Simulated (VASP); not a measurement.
# CdSe (Cmc2_1) in VASP: further runs, part 2 of 2

VASP 6.6.1. Earlier steps stand in the parts before.

### 3 Single point, LDA

File INCAR:

```
SYSTEM = CdSe
PREC = Accurate ; ENCUT = 500
EDIFF = 1E-6 ; ISMEAR = 0
SIGMA = 0.1 ; LREAL = .False.
LASPH = .True. ; NELM = 120
ALGO = Normal ; ISIF = 2
LWAVE = .False. ; LCHARG = .False.
NBANDS = 46 ; GGA_COMPAT = .False.
```

File KPOINTS:

```
regular mesh
0
Gamma
  4 4 4
  0 0 0
```

File POSCAR:

```
CdSe
1.0
    4.2523470248      0.0000000000      0.0000000000
    0.0000000000      6.9293693649      0.0000000000
    0.0000000000      0.0000000000      7.3617795195
Cd Se
4 4
Direct
    0.5000000000      0.0000000000      0.0000000000
    1.0000000000      0.5000000000      0.1666680000
    1.0000000000      0.0000000000      0.5000041000
    0.5000000000      0.5000000000      0.6666587000
    0.5000000000      0.6230000000      0.0000000000
    1.0000000000      0.1230000000      0.1666680000
    1.0000000000      0.6230000000      0.5000041000
    0.5000000000      0.1230000000      0.6666587000
```

Potentials or basis: VASP PAW LDA potentials, release 64 (Cd, Se).

Run with:

```console
$ cat potpaw_LDA.64/Cd/POTCAR potpaw_LDA.64/Se/POTCAR > POTCAR
$ mpirun -np 1 vasp_std > vasp.out
```

OUTCAR:

```text
SYSTEM = CdSe
   PREC = Accurate
   ENCUT = 500
   EDIFF = 1E-6
   ISMEAR = 0
   LREAL = .False.
   LASPH = .True.
   NELM = 120
   ISIF = 2

 ion  position               nearest neighbor table
   1  0.500  0.000  0.000-   8 2.60   6 2.60   6 2.60   5 2.61
   2  0.000  0.500  0.167-   7 2.60   5 2.60   5 2.60   6 2.61
   3  0.000  0.000  0.500-   6 2.60   8 2.60   8 2.60   7 2.61
   4  0.500  0.500  0.667-   5 2.60   7 2.60   7 2.60   8 2.61
   5  0.500  0.623  0.000-   4 2.60   2 2.60   2 2.60   1 2.61
   6  0.000  0.123  0.167-   3 2.60   1 2.60   1 2.60   2 2.61
   7  0.000  0.623  0.500-   2 2.60   4 2.60   4 2.60   3 2.61
   8  0.500  0.123  0.667-   1 2.60   3 2.60   3 2.60   4 2.61

  LATTYP: Found a simple orthorhombic cell.
 ALAT       =     4.2523470248
 B/A-ratio  =     1.6295399516
 C/A-ratio  =     1.7312273614

  Lattice vectors:

 A1 = (   4.2523470248,   0.0000000000,   0.0000000000)
 A2 = (   0.0000000000,   6.9293693649,   0.0000000000)
 A3 = (   0.0000000000,   0.0000000000,   7.3617795195)

Analysis of symmetry for initial positions (statically):
=====================================================================
 Subroutine PRICEL returns:
 Original cell was already a primitive cell.

 Routine SETGRP: Setting up the symmetry group for a
 simple orthorhombic supercell.

 Subroutine GETGRP returns: Found  4 space group operations
 (whereof  2 operations were pure point group operations)
 out of a pool of  8 trial point group operations.

The static configuration has the point symmetry C_1h.
 The point group associated with its full space group is C_2v.

Analysis of symmetry for dynamics (positions and initial velocities):
=====================================================================
 Subroutine PRICEL returns:
 Original cell was already a primitive cell.

 Routine SETGRP: Setting up the symmetry group for a
 simple orthorhombic supercell.

 Subroutine GETGRP returns: Found  4 space group operations
 (whereof  2 operations were pure point group operations)
 out of a pool of  8 trial point group operations.

The dynamic configuration has the point symmetry C_1h.
 The point group associated with its full space group is C_2v.

 Subroutine INISYM returns: Found  4 space group operations
 (whereof  2 operations are pure point group operations),
 and found     1 'primitive' translations

----------------------------------------------------------------------------------------

                                     Primitive cell

  volume of cell :     216.9228

  direct lattice vectors                    reciprocal lattice vectors
     4.252347025  0.000000000  0.000000000     0.235164250  0.000000000  0.000000000
     0.000000000  6.929369365  0.000000000     0.000000000  0.144313277  0.000000000
     0.000000000  0.000000000  7.361779519     0.000000000  0.000000000  0.135836722

  length of vectors
     4.252347025  6.929369365  7.361779519     0.235164250  0.144313277  0.135836722

  position of ions in fractional coordinates (direct lattice)
     0.500000000  0.000000000  0.000000000
     0.000000000  0.500000000  0.166668000
     0.000000000  0.000000000  0.500004100
[... 47 lines left out ...]
  0.500000  0.000000  0.000000      1.000000
  0.000000  0.250000  0.000000      2.000000
  0.250000  0.250000  0.000000      4.000000
  0.500000  0.250000  0.000000      2.000000
[... 16 lines left out ...]
  0.250000  0.250000  0.500000      4.000000
  0.500000  0.250000  0.500000      2.000000
 [... further k-points ...]
   k-points           NKPTS =     27   k-points in BZ     NKDIM =     27   number of bands    NBANDS=     46
   number of dos      NEDOS =    301   number of ions     NIONS =      8
   total plane-waves  NPLWV =  93312
   dimension x,y,z NGX =    32 NGY =   54 NGZ =   54
   dimension x,y,z NGXF=    64 NGYF=  108 NGZF=  108
   ions per type =               4   4
   NGX,Y,Z   is equivalent  to a cutoff of  12.51, 12.96, 12.19 a.u.
   NGXF,Y,Z  is equivalent  to a cutoff of  25.02, 25.91, 24.39 a.u.
 SYSTEM =  CdSe
   PREC   = accura    normal or accurate (medium, high low for compatibility)
   ISTART =      0    job   : 0-new  1-cont  2-samecut
   ICHARG =      2    charge: 1-file 2-atom 10-const
   ISPIN  =      1    spin polarized calculation?
   LNONCOLLINEAR =      F non collinear calculations
   LSORBIT =      F    spin-orbit coupling
   LASPH  =      T    aspherical Exc in radial PAW
   ENCUT  =  500.0 eV  36.75 Ry    6.06 a.u.   7.75 12.63 13.42*2*pi/ulx,y,z
   NELM   =    120;   NELMIN=  2; NELMDL= -5     # of ELM steps
   EDIFF  = 0.1E-05   stopping-criterion for ELM
   LREAL  =      F    real-space projection
   EDIFFG = 0.1E-04   stopping-criterion for IOM
   NSW    =      0    number of steps for IOM
   IBRION =     -1    ionic relax: 0-MD 1-quasi-New 2-CG
   NFREE  =      0    steps in history (QN), initial steepest desc. (CG)
   ISIF   =      2    stress and relaxation
   ISYM   =      2    0-nonsym 1-usesym 2-fastsym
   POTIM  = 0.5000    time-step for ionic-motion
   TEBEG  =    0.0;   TEEND  =   0.0 temperature during run
   PSTRESS=    0.0 pullay stress
   NELECT =      72.0000    total number of electrons
   NUPDOWN=      -1.0000    fix difference up-down
   EMIN   =  10.00;   EMAX   =-10.00  energy-range for DOS
   EFERMI =   0.00;   METHOD = LEGACY
   ISMEAR =     0;   SIGMA  =   0.10  broadening in eV -4-tet -1-fermi 0-gaus
   EFERMI_NEDOS =   21; number of points for ismear=-14 and -15
   IALGO  =     38    algorithm
   IMIX   =      4    mixing-type and parameters
     AMIX     =   0.40;   BMIX     =  1.00
     AMIX_MAG =   1.60;   BMIX_MAG =  1.00
  volume/ion in A,a.u.               =      27.12       182.98
  Fermi-wavevector in a.u.,A,eV,Ry     =   1.133489  2.141983 17.480724  1.284797
  Thomas-Fermi vector in A             =   2.270192
   LORBIT       =      0    0 simple, 1 ext, 2 COOP (PROOUT), +10 PAW based schemes
   GGA     = CA    functional components
   LHFCALC =     F    Hartree Fock is set to
   AEXX    =    0.0000 exact exchange contribution
   IVDW    =     0    specifies the selected vdW correction
   LEPSILON=     F    determine dielectric tensor
   LRPA    =     F    only Hartree local field effects (RPA)
 non-spin polarized calculation
 Gauss-broadening in eV      SIGMA  =   0.10
  energy-cutoff  :      500.00
  volume of cell :      216.92
 maximum number of plane-waves:      5524
 NGX is ok and might be reduce to    32

 number of electron      71.9999980 magnetization

 Free energy of the ion-electron system (eV)
  ---------------------------------------------------
  ext. energy  EPLUGINS =         0.00000000
  ---------------------------------------------------
  free energy    TOTEN  =       -26.99664230 eV

  energy without entropy =      -26.99663745  energy(sigma->0) =      -26.99663987

 E-fermi :   1.3823     XC(G=0):  -9.4461

 val. band max:        1.1265879288   @ k =   0.0000   0.0000   0.0000
 cond. band min:       1.6256974651   @ k =   0.0000   0.0000   0.0000
 fundamental gap:      0.4991095363
 Fermi energy:         1.3823450689

 k-point     1 :       0.0000    0.0000    0.0000
  band No.  band energies     occupation
      1     -11.7390      2.00000
      2     -11.3266      2.00000
      3     -11.3204      2.00000
      4     -11.1935      2.00000
      5      -6.9526      2.00000
      6      -6.9517      2.00000
[... 1165 lines left out ...]
     45       7.9109      0.00000
     46       7.9110      0.00000

 [... further k-points ...]

------------------------ aborting loop because EDIFF is reached ----------------------------------------

  FORCE on cell =-STRESS in cart. coord.  units (eV):
  Direction    XX          YY          ZZ          XY          YZ          ZX
  --------------------------------------------------------------------------------------
  -------------------------------------------------------------------------------------
  Total        0.9867934      0.4740505      0.6982353      0.0000000      0.0000000      0.0000000
  in kB        7.2883903      3.5013051      5.1571194      0.0000000      0.0000000      0.0000000
  external PRESSURE =       5.3156049 kB  Pullay stress =       0.0000000 kB

 VOLUME and BASIS-vectors are now :
 -----------------------------------------------------------------------------
  energy-cutoff  :      500.00
  volume of cell :      216.92
      direct lattice vectors                 reciprocal lattice vectors
     4.252347025  0.000000000  0.000000000     0.235164250  0.000000000  0.000000000
     0.000000000  6.929369365  0.000000000     0.000000000  0.144313277  0.000000000
     0.000000000  0.000000000  7.361779519     0.000000000  0.000000000  0.135836722

 POSITION                                       TOTAL-FORCE (eV/Angst)
 -----------------------------------------------------------------------------------
      2.12617      0.00000      0.00000         0.000000     -0.045539     -0.004098
      0.00000      3.46468      1.22697         0.000000     -0.045539      0.004098
      0.00000      0.00000      3.68092         0.000000     -0.045662     -0.004362
      2.12617      3.46468      4.90779         0.000000     -0.045662      0.004362
      2.12617      4.31700      0.00000         0.000000      0.045545     -0.001174
      0.00000      0.85231      1.22697         0.000000      0.045545      0.001174
      0.00000      4.31700      3.68092         0.000000      0.045656     -0.001502
      2.12617      0.85231      4.90779         0.000000      0.045656      0.001502
 -----------------------------------------------------------------------------------
    total drift:                                0.000000     -0.000727     -0.028396

  FREE ENERGIE OF THE ION-ELECTRON SYSTEM (eV)
  ---------------------------------------------------
  free  energy   TOTEN  =       -26.9966422967 eV

  energy  without entropy=      -26.9966374465  energy(sigma->0) =      -26.99663987
```

It took 5.2 min on 1 thread of Oxide Virtual Turin-like, shared host; peak memory 0.32 GiB.

Results:

* Free energy: -26.9966 eV
* Pressure: 0.5 GPa
* Largest force: 0.046 eV/Å
* Band gap on the k mesh: 0.50 eV

Forces on the atoms (eV/Å):
```
Cd   0.000 -0.046 -0.004
Cd   0.000 -0.046  0.004
Cd   0.000 -0.046 -0.004
Cd   0.000 -0.046  0.004
Se   0.000  0.046 -0.001
Se   0.000  0.046  0.001
Se   0.000  0.046 -0.002
Se   0.000  0.046  0.002
```

Stress tensor (GPa, compression positive):
```
0.73 0.00 0.00
0.00 0.35 0.00
0.00 0.00 0.52
```

Caveat: semilocal functionals underestimate gaps, and a narrow one can read as zero.
